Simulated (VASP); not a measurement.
# BN (R3m) in VASP: notebook

Runs on BN. Level: PBE+D3(BJ). Tasks: single point.

Program: VASP 6.6.1. These are calculated values, not measurements. Logs are shortened: lines on timing, memory, paths and dates and some standing lists are left out, and cuts for length are marked.

## 1. The cell of the first run

It takes space group R3m (No. 160, trigonal). Conventional cell: a = 2.506 Å, b = 2.506 Å, c = 9.885 Å, α = 90.00°, β = 90.00°, γ = 120.00°. Within 1.9 Å of B (site symmetry 3m) lie 3 N at 1.45 Å. N (site symmetry 3m) has 3 B at 1.45 Å within 1.9 Å.

## 2. Single point, PBE+D3(BJ)

Input file INCAR:

```
SYSTEM = BN
PREC = Accurate
ENCUT = 600
EDIFF = 1E-6
ISMEAR = 0
SIGMA = 0.01
LREAL = Auto
LASPH = .True.
NELM = 120
ALGO = Normal
ISIF = 2
LWAVE = .False.
LCHARG = .False.
GGA = PE
IVDW = 12
NBANDS = 166
GGA_COMPAT = .False.
```

Input file KPOINTS:

```
regular mesh
0
Gamma
  1 1 1
  0 0 0
```

Input file POSCAR:

```
BN
1.0
   -5.0122276282     -2.8938109704      6.5897675201
    5.0122276282     -2.8938109704      6.5897675201
    0.0000000000      5.7876219407      6.5897675201
B N
32 32
Direct
    0.9998487721      0.4998487721      0.4998487721
    0.2498487721      0.7498487721      0.4998487721
    0.2498487721      0.4998487721      0.7498487721
    0.4998487721      0.4998487721      0.4998487721
    0.7498487721      0.7498487721      0.4998487721
    0.9998487721      0.9998487721      0.4998487721
    0.2498487721      0.2498487721      0.4998487721
    0.7498487721      0.4998487721      0.7498487721
    0.9998487721      0.7498487721      0.7498487721
    0.2498487721      0.9998487721      0.7498487721
    0.9998487721      0.4998487721      0.9998487721
    0.2498487721      0.7498487721      0.9998487721
    0.2498487721      0.4998487721      0.2498487721
    0.4998487721      0.9998487721      0.4998487721
    0.7498487721      0.2498487721      0.4998487721
    0.4998487721      0.7498487721      0.7498487721
    0.7498487721      0.9998487721      0.7498487721
    0.9998487721      0.2498487721      0.7498487721
    0.4998487721      0.4998487721      0.9998487721
    0.7498487721      0.7498487721      0.9998487721
    0.9998487721      0.9998487721      0.9998487721
    0.2498487721      0.2498487721      0.9998487721
    0.7498487721      0.4998487721      0.2498487721
    0.9998487721      0.7498487721      0.2498487721
    0.2498487721      0.9998487721      0.2498487721
    0.4998487721      0.2498487721      0.7498487721
    0.4998487721      0.9998487721      0.9998487721
    0.7498487721      0.2498487721      0.9998487721
    0.4998487721      0.7498487721      0.2498487721
    0.7498487721      0.9998487721      0.2498487721
    0.9998487721      0.2498487721      0.2498487721
    0.4998487721      0.2498487721      0.2498487721
    0.6663677279      0.1663677279      0.1663677279
    0.9163677279      0.4163677279      0.1663677279
    0.9163677279      0.1663677279      0.4163677279
    0.1663677279      0.1663677279      0.1663677279
    0.4163677279      0.4163677279      0.1663677279
    0.6663677279      0.6663677279      0.1663677279
    0.9163677279      0.9163677279      0.1663677279
    0.4163677279      0.1663677279      0.4163677279
    0.6663677279      0.4163677279      0.4163677279
    0.9163677279      0.6663677279      0.4163677279
    0.6663677279      0.1663677279      0.6663677279
    0.9163677279      0.4163677279      0.6663677279
    0.9163677279      0.1663677279      0.9163677279
    0.1663677279      0.6663677279      0.1663677279
    0.4163677279      0.9163677279      0.1663677279
    0.1663677279      0.4163677279      0.4163677279
    0.4163677279      0.6663677279      0.4163677279
    0.6663677279      0.9163677279      0.4163677279
    0.1663677279      0.1663677279      0.6663677279
    0.4163677279      0.4163677279      0.6663677279
    0.6663677279      0.6663677279      0.6663677279
    0.9163677279      0.9163677279      0.6663677279
    0.4163677279      0.1663677279      0.9163677279
    0.6663677279      0.4163677279      0.9163677279
    0.9163677279      0.6663677279      0.9163677279
    0.1663677279      0.9163677279      0.4163677279
    0.1663677279      0.6663677279      0.6663677279
    0.4163677279      0.9163677279      0.6663677279
    0.1663677279      0.4163677279      0.9163677279
    0.4163677279      0.6663677279      0.9163677279
    0.6663677279      0.9163677279      0.9163677279
    0.1663677279      0.9163677279      0.9163677279
```

Potentials or basis: VASP PAW PBE potentials, release 64 (B, N).

Command:

```
cat potpaw_PBE.64/B/POTCAR potpaw_PBE.64/N/POTCAR > POTCAR
mpirun -np 1 vasp_gam > vasp.out
```

OUTCAR:

```text
SYSTEM = BN
   PREC = Accurate
   ENCUT = 600
   EDIFF = 1E-6
   ISMEAR = 0
   LREAL = Auto
   LASPH = .True.
   NELM = 120
   ISIF = 2
   GGA = PE
   IVDW = 12
 IVDW          = 12

 ion  position               nearest neighbor table
   1  1.000  0.500  0.500-  44 1.45  42 1.45  48 1.45
   2  0.250  0.750  0.500-  59 1.45  58 1.45  49 1.45
   3  0.250  0.500  0.750-  61 1.45  59 1.45  52 1.45
   4  0.500  0.500  0.500-  52 1.45  49 1.45  41 1.45
   5  0.750  0.750  0.500-  53 1.45  50 1.45  42 1.45
   6  1.000  1.000  0.500-  54 1.45  35 1.45  58 1.45
[... 56 lines left out ...]
  63  0.666  0.916  0.916-  17 1.45  20 1.45  27 1.45
  64  0.166  0.916  0.916-  10 1.45  12 1.45  21 1.45

  LATTYP: Found a trigonal (rhomboedric) cell.
 ALAT       =     8.7704962059
 COS(alpha) =     0.3468044193

  Lattice vectors:

 A1 = (  -5.0122276282,  -2.8938109704,   6.5897675201)
 A2 = (   5.0122276282,  -2.8938109704,   6.5897675201)
 A3 = (   0.0000000000,   5.7876219407,   6.5897675201)

Analysis of symmetry for initial positions (statically):
=====================================================================
 Subroutine PRICEL returns following result:

  LATTYP: Found a trigonal (rhomboedric) cell.
 ALAT       =     3.5985822869
 COS(alpha) =     0.7575016939

  Lattice vectors:

 A1 = (   0.0000000000,  -1.4469054852,   3.2948837600)
 A2 = (   1.2530569070,   0.7234527426,   3.2948837600)
 A3 = (  -1.2530569070,   0.7234527426,   3.2948837600)

  32 primitive cells build up your supercell.

 Routine SETGRP: Setting up the symmetry group for a
 trigonal (rhombohedral) supercell.

 Subroutine GETGRP returns: Found  6 space group operations
 (whereof  6 operations were pure point group operations)
 out of a pool of 12 trial point group operations.

The static configuration has the point symmetry C_3v.

Analysis of symmetry for dynamics (positions and initial velocities):
=====================================================================
 Subroutine PRICEL returns following result:

  LATTYP: Found a trigonal (rhomboedric) cell.
 ALAT       =     3.5985822869
 COS(alpha) =     0.7575016939

  Lattice vectors:

 A1 = (   0.0000000000,  -1.4469054852,   3.2948837600)
 A2 = (   1.2530569070,   0.7234527426,   3.2948837600)
 A3 = (  -1.2530569070,   0.7234527426,   3.2948837600)

  32 primitive cells build up your supercell.

 Routine SETGRP: Setting up the symmetry group for a
 trigonal (rhombohedral) supercell.

 Subroutine GETGRP returns: Found  6 space group operations
 (whereof  6 operations were pure point group operations)
 out of a pool of 12 trial point group operations.

The dynamic configuration has the point symmetry C_3v.

 Subroutine INISYM returns: Found  6 space group operations
 (whereof  6 operations are pure point group operations),
 and found    32 'primitive' translations

----------------------------------------------------------------------------------------

                                     Primitive cell

  volume of cell :      17.9214

  direct lattice vectors                    reciprocal lattice vectors
     0.000000000 -1.446905485  3.294883760     0.000000000 -0.460753431  0.101166948
     1.253056907  0.723452743  3.294883760     0.399024176  0.230376716  0.101166948
    -1.253056907  0.723452743  3.294883760    -0.399024176  0.230376716  0.101166948

  length of vectors
     3.598582287  3.598582287  3.598582287     0.471729240  0.471729240  0.471729240

  position of ions in fractional coordinates (direct lattice)
     0.999697544  0.999697544  0.999697544
     0.332735456  0.332735456  0.332735456

  ion indices of the primitive-cell ions
   primitive index   ion index
                 1           1
                 2          42

----------------------------------------------------------------------------------------

 KPOINTS: regular mesh

Automatic generation of k-mesh.
 Grid dimensions read from file:
 generate k-points for:    1    1    1

 Generating k-lattice:

  Cartesian coordinates                     Fractional coordinates (reciprocal lattice)
    -0.099756044 -0.057594179  0.050583474     1.000000000  0.000000000  0.000000000
     0.099756044 -0.057594179  0.050583474     0.000000000  1.000000000  0.000000000
     0.000000000  0.115188358  0.050583474     0.000000000  0.000000000  1.000000000

  Length of vectors
     0.125805586  0.125805586  0.125805586

  Shift w.r.t. Gamma in fractional coordinates (k-lattice)
     0.000000000  0.000000000  0.000000000

 Subroutine IBZKPT returns following result:
 ===========================================

 Found      1 irreducible k-points:

 Following reciprocal coordinates:
            Coordinates               Weight
  0.000000  0.000000  0.000000      1.000000
   k-points           NKPTS =      1   k-points in BZ     NKDIM =      1   number of bands    NBANDS=    166
   number of dos      NEDOS =    301   number of ions     NIONS =     64
   total plane-waves  NPLWV = 343000
   dimension x,y,z NGX =    70 NGY =   70 NGZ =   70
   dimension x,y,z NGXF=   140 NGYF=  140 NGZF=  140
   ions per type =              32  32
   NGX,Y,Z   is equivalent  to a cutoff of  13.27, 13.27, 13.27 a.u.
   NGXF,Y,Z  is equivalent  to a cutoff of  26.54, 26.54, 26.54 a.u.
 SYSTEM =  BN
   PREC   = accura    normal or accurate (medium, high low for compatibility)
   ISTART =      0    job   : 0-new  1-cont  2-samecut
   ICHARG =      2    charge: 1-file 2-atom 10-const
   ISPIN  =      1    spin polarized calculation?
   LNONCOLLINEAR =      F non collinear calculations
   LSORBIT =      F    spin-orbit coupling
   LASPH  =      T    aspherical Exc in radial PAW
   ENCUT  =  600.0 eV  44.10 Ry    6.64 a.u.  17.52 17.52 17.52*2*pi/ulx,y,z
   NELM   =    120;   NELMIN=  2; NELMDL= -5     # of ELM steps
   EDIFF  = 0.1E-05   stopping-criterion for ELM
   LREAL  =      T    real-space projection
   EDIFFG = 0.1E-04   stopping-criterion for IOM
   NSW    =      0    number of steps for IOM
   IBRION =     -1    ionic relax: 0-MD 1-quasi-New 2-CG
   NFREE  =      0    steps in history (QN), initial steepest desc. (CG)
   ISIF   =      2    stress and relaxation
   ISYM   =      2    0-nonsym 1-usesym 2-fastsym
   POTIM  = 0.5000    time-step for ionic-motion
   TEBEG  =    0.0;   TEEND  =   0.0 temperature during run
   PSTRESS=    0.0 pullay stress
   NELECT =     256.0000    total number of electrons
   NUPDOWN=      -1.0000    fix difference up-down
   EMIN   =  10.00;   EMAX   =-10.00  energy-range for DOS
   EFERMI =   0.00;   METHOD = LEGACY
   ISMEAR =     0;   SIGMA  =   0.01  broadening in eV -4-tet -1-fermi 0-gaus
   EFERMI_NEDOS =   21; number of points for ismear=-14 and -15
   IALGO  =     38    algorithm
   IMIX   =      4    mixing-type and parameters
     AMIX     =   0.40;   BMIX     =  1.00
     AMIX_MAG =   1.60;   BMIX_MAG =  1.00
  volume/ion in A,a.u.               =       8.96        60.47
  Fermi-wavevector in a.u.,A,eV,Ry     =   1.251163  2.364356 21.298697  1.565410
  Thomas-Fermi vector in A             =   2.385124
   LORBIT       =      0    0 simple, 1 ext, 2 COOP (PROOUT), +10 PAW based schemes
   GGA     = PE    functional components
   LHFCALC =     F    Hartree Fock is set to
   AEXX    =    0.0000 exact exchange contribution
   IVDW    =    12    specifies the selected vdW correction
   LEPSILON=     F    determine dielectric tensor
   LRPA    =     F    only Hartree local field effects (RPA)
 non-spin polarized calculation
 Gauss-broadening in eV      SIGMA  =   0.01
  energy-cutoff  :      600.00
  volume of cell :      573.49
 maximum number of plane-waves:      9557
 NGX is ok and might be reduce to    70

 number of electron     255.9999975 magnetization

 Free energy of the ion-electron system (eV)
  ---------------------------------------------------
  ext. energy  EPLUGINS =         0.00000000
  ---------------------------------------------------
  free energy    TOTEN  =      -561.68652387 eV

  energy without entropy =     -561.68652387  energy(sigma->0) =     -561.68652387

 E-fermi :   1.9495     XC(G=0): -10.1196

 val. band max:        1.8366888527   @ k =   0.0000   0.0000   0.0000
 cond. band min:       6.5288295861   @ k =   0.0000   0.0000   0.0000
 fundamental gap:      4.6921407334
 Fermi energy:         1.9494673117

 k-point     1 :       0.0000    0.0000    0.0000
  band No.  band energies     occupation
      1     -15.4594      2.00000
      2     -15.1492      2.00000
      3     -14.2201      2.00000
      4     -14.2201      2.00000
      5     -14.2201      2.00000
      6     -14.2201      2.00000
[... 132 lines left out ...]
    139       8.1012      0.00000
    140       8.1012      0.00000
 [bands above 140 left out]

------------------------ aborting loop because EDIFF is reached ----------------------------------------

 Edisp (eV)   -9.10662

 E8    (eV) :    -2.6709

  FORCE on cell =-STRESS in cart. coord.  units (eV):
  Direction    XX          YY          ZZ          XY          YZ          ZX
  --------------------------------------------------------------------------------------
  -------------------------------------------------------------------------------------
  Total      -0.60841    -0.60841     1.69668     0.00000    -0.00000     0.00000
  in kB      -1.69975    -1.69975     4.74010     0.00000    -0.00000     0.00000
  external pressure =        0.45 kB  Pullay stress =        0.00 kB

 VOLUME and BASIS-vectors are now :
 -----------------------------------------------------------------------------
  energy-cutoff  :      600.00
  volume of cell :      573.49
      direct lattice vectors                 reciprocal lattice vectors
    -5.012227628 -2.893810970  6.589767520    -0.099756044 -0.057594179  0.050583474
     5.012227628 -2.893810970  6.589767520     0.099756044 -0.057594179  0.050583474
     0.000000000  5.787621941  6.589767520     0.000000000  0.115188358  0.050583474

 POSITION                                       TOTAL-FORCE (eV/Angst)
 -----------------------------------------------------------------------------------
     -2.50611     -1.44691     13.17655         0.000000      0.000000     -0.021961
      2.50611     -0.00000      9.88166         0.000000      0.000000     -0.021961
      1.25306      2.17036      9.88166         0.000000      0.000000     -0.021961
      0.00000     -0.00000      9.88166         0.000000      0.000000     -0.021961
      0.00000     -1.44691     13.17655         0.000000      0.000000     -0.021961
      0.00000     -2.89381     16.47143         0.000000      0.000000     -0.021961
[... 56 lines left out ...]
      1.25306      0.72345     16.46851         0.000000     -0.000000      0.021961
      3.75917      2.17036     13.17363         0.000000     -0.000000      0.021961
 -----------------------------------------------------------------------------------
    total drift:                                0.000000     -0.000001     -0.040387

  FREE ENERGIE OF THE ION-ELECTRON SYSTEM (eV)
  ---------------------------------------------------
  free  energy   TOTEN  =      -570.7931414292 eV

  energy  without entropy=     -570.7931414292  energy(sigma->0) =     -570.79314143
```

Run time: 6.5 min. Hardware: 1 thread of Intel Xeon 8259CL, shared host; peak memory 0.64 GiB.

What came out:

```yaml
Free_energy: -570.7931 eV
Pressure: 0.0 GPa
Largest_force: 0.022 eV/Å
Band_gap_on_the_k_mesh: 4.69 eV
Dispersion_energy_per_atom: -0.142 eV
```

Forces on the atoms (eV/Å):
```
B    0.000  0.000 -0.022
B    0.000  0.000 -0.022
B    0.000  0.000 -0.022
B    0.000  0.000 -0.022
B    0.000  0.000 -0.022
B    0.000  0.000 -0.022
B    0.000  0.000 -0.022
B    0.000  0.000 -0.022
B    0.000  0.000 -0.022
B    0.000  0.000 -0.022
B    0.000  0.000 -0.022
B    0.000  0.000 -0.022
B    0.000  0.000 -0.022
B    0.000  0.000 -0.022
B    0.000  0.000 -0.022
B    0.000  0.000 -0.022
B    0.000  0.000 -0.022
B    0.000  0.000 -0.022
B    0.000  0.000 -0.022
B    0.000  0.000 -0.022
B    0.000  0.000 -0.022
B    0.000  0.000 -0.022
B    0.000  0.000 -0.022
B    0.000  0.000 -0.022
B    0.000  0.000 -0.022
B    0.000  0.000 -0.022
B    0.000  0.000 -0.022
B    0.000  0.000 -0.022
B    0.000  0.000 -0.022
B    0.000  0.000 -0.022
B    0.000  0.000 -0.022
B    0.000  0.000 -0.022
N    0.000  0.000  0.022
N    0.000  0.000  0.022
N    0.000  0.000  0.022
N    0.000  0.000  0.022
N    0.000  0.000  0.022
N    0.000  0.000  0.022
N    0.000  0.000  0.022
N    0.000  0.000  0.022
N    0.000  0.000  0.022
N    0.000  0.000  0.022
N    0.000  0.000  0.022
N    0.000  0.000  0.022
N    0.000  0.000  0.022
N    0.000  0.000  0.022
N    0.000  0.000  0.022
N    0.000  0.000  0.022
N    0.000  0.000  0.022
N    0.000  0.000  0.022
N    0.000  0.000  0.022
N    0.000  0.000  0.022
N    0.000  0.000  0.022
N    0.000  0.000  0.022
N    0.000  0.000  0.022
N    0.000  0.000  0.022
N    0.000  0.000  0.022
N    0.000  0.000  0.022
N    0.000  0.000  0.022
N    0.000  0.000  0.022
N    0.000  0.000  0.022
N    0.000  0.000  0.022
N    0.000  0.000  0.022
N    0.000  0.000  0.022
```

Caveat: the k points lie up to 0.79 Å⁻¹ apart. A k mesh can miss the band edges.

## 3. Single point, PBE+D3(BJ)

Input file INCAR:

```
SYSTEM = BN
  PREC = Accurate
  ENCUT = 600
  EDIFF = 1E-6
  ISMEAR = 0
  SIGMA = 0.02
  LREAL = .FALSE.
  LASPH = .TRUE.
  NELM = 120
  ALGO = Normal
  ISIF = 2
  LWAVE = .FALSE.
  LCHARG = .TRUE.
  GGA = PE
  IVDW = 12
  LELF = .TRUE.
  LVHAR = .TRUE.
  NBANDS = 11
  GGA_COMPAT = .FALSE.
```

Input file KPOINTS:

```
regular mesh
0
G
  12 12 12
  0 0 0
```

Input file POSCAR:

```
BN
1.0
    1.2530589412      0.7234539170      3.2984862701
   -1.2530589412      0.7234539170      3.2984862701
    0.0000000000     -1.4469078340      3.2984862701
B N
1 1
Direct
    0.9996960430      0.9996960430      0.9996960430
    0.3327369570      0.3327369570      0.3327369570
```

Potentials or basis: VASP PAW PBE potentials, release 64 (B, N).

Command:

```
cat potpaw_PBE.64/B/POTCAR potpaw_PBE.64/N/POTCAR > POTCAR
mpirun -np 1 vasp_std > vasp.out
```

Wall time 60 s (1 thread of AMD EPYC 7R13 (Zen 3), shared host); peak memory 0.17 GiB.

Results (log left out):

```yaml
Free_energy: -17.8629 eV
Pressure: -0.1 GPa
Band_gap_on_the_k_mesh: 4.23 eV (least direct gap 4.69 eV)
Dispersion_energy_per_atom: -0.142 eV
```

Stress tensor (GPa, compression positive):
```
-0.01  0.00  0.00
 0.00 -0.01  0.00
 0.00  0.00 -0.28
```

Levels at points of the mesh, in eV from the valence-band top:
| k point | band 2 | band 3 | band 4 | band 5 | band 6 | band 7 |
| --- | --- | --- | --- | --- | --- | --- |
| (0.00, 0.00, 0.00) | -4.02 | -1.28 | -1.28 | 5.31 | 11.66 | 11.66 |
| (0.50, 0.00, 0.00) | -8.91 | -4.05 | -0.55 | 5.32 | 9.93 | 13.18 |
| (0.50, 0.50, 0.00) | -8.77 | -4.12 | -1.20 | 4.23 | 9.86 | 14.41 |
| (0.50, 0.50, 0.50) | -6.20 | -1.30 | -1.30 | 10.35 | 11.57 | 11.57 |
